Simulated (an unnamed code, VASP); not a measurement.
InAg2: VASP beside the unnamed code

The input INCAR:

```
ALGO = Fast
EDIFF = 1E-7
EDIFFG = -0.025
ENCUT = 600
GGA = PE
IBRION = 2
ISIF = 3
ISMEAR = 0
LASPH = True
LCHARG = False
LREAL = False
LWAVE = False
NELM = 80
NSW = 80
PREC = Accurate
SIGMA = 0.2
```

File KPOINTS:

```
k-points
0
Gamma
  8 4 4
```

The input POSCAR:

```
InAg2
1.0
    3.0417895053      0.0188436976      0.0543721448
    0.0326382416      5.3652909274     -0.0343692188
    0.1244186864     -0.0454065160      7.1263497464
In Ag
2 4
Direct
    0.4667784213      0.5038606915      0.9901927577
    1.0008503814      0.0021583758      0.0054478640
    0.0184568042      0.3393004928      0.3353937047
    0.4872201513      0.8346974206      0.3423755195
    0.5153538495      0.1594880996      0.6643819044
    1.0113403923      0.6604949196      0.6622082497
```

Input for the unnamed code:

```yaml
crystal:
  lattice:
    - [3.0417895053, 0.0188436976, 0.0543721448]
    - [0.0326382416, 5.3652909274, -0.0343692188]
    - [0.1244186864, -0.045406516, 7.1263497464]
  atoms:
    - { symbol: In, position: [0.4667784213, 0.5038606915, 0.9901927577] }
    - { symbol: In, position: [1.0008503814, 0.0021583758, 0.005447864] }
    - { symbol: Ag, position: [0.0184568042, 0.3393004928, 0.3353937047] }
    - { symbol: Ag, position: [0.4872201513, 0.8346974206, 0.3423755195] }
    - { symbol: Ag, position: [0.5153538495, 0.1594880996, 0.6643819044] }
    - { symbol: Ag, position: [1.0113403923, 0.6604949196, 0.6622082497] }
basis:
  ecutwfc: 420
kpoints:
  mp_grid: { grid: [8, 4, 4] }
hamiltonian:
  xc: pbe
scf:
  occupations: { method: gaussian, width: 0.2 }
  lower_state_search: "off"
output:
  forces: true
  stress: true
  eigenvalues: true
relax:
  adjacent_minimum: "off"
  f_tol: 0.025
  max_steps: 60
  cell: { stress_tol: 0.25 }
```

Alike in both runs: task relaxation of cell and atoms; functional PBE; k mesh 8 × 4 × 4; occupations gaussian, width 0.2 eV; no spin polarisation.

|  | VASP | unnamed code |
| --- | --- | --- |
| version | VASP 6.6.1 | unnamed code |
| potentials or method | VASP PAW PBE potentials, release 64 (In_d, Ag) | scalar-relativistic, plane waves, PAW |
| plane-wave cutoff (eV) | 600 | 420 |
| valence electrons in the cell | 70 | 102 |

```tsv
	VASP	unnamed code	unnamed code less VASP
gap on the k mesh at the Fermi level, each at its own relaxed structure (eV)	none	none	-
relaxed volume (Å³/atom)	20.16	20.15	-0.015
relaxed length of the cell vector where the two differ most in proportion (Å)	5.309	5.298	-0.0108
```

A gap of «none» marks a metal or a gap that the smearing closes. VASP's potentials hold 70 valence electrons a cell and the unnamed code's 102, so a difference there can come from the potentials and not from the codes.

Time and hardware:

- unnamed code: 7.3 min of wall time on 1 thread of an Intel Xeon at 2.5 GHz (Skylake/Cascade Lake), started by `dft run input.yaml --threads 1 --pin off --max-ram 2560MiB --backend cpu --events-out ev --progress --plain --runs-dir out`.

Each run was timed once on a shared host, so it is rough. The unnamed code's time covers its whole relaxation, of 5 steps. The unnamed code was a development build. These times show the scale of the cost.
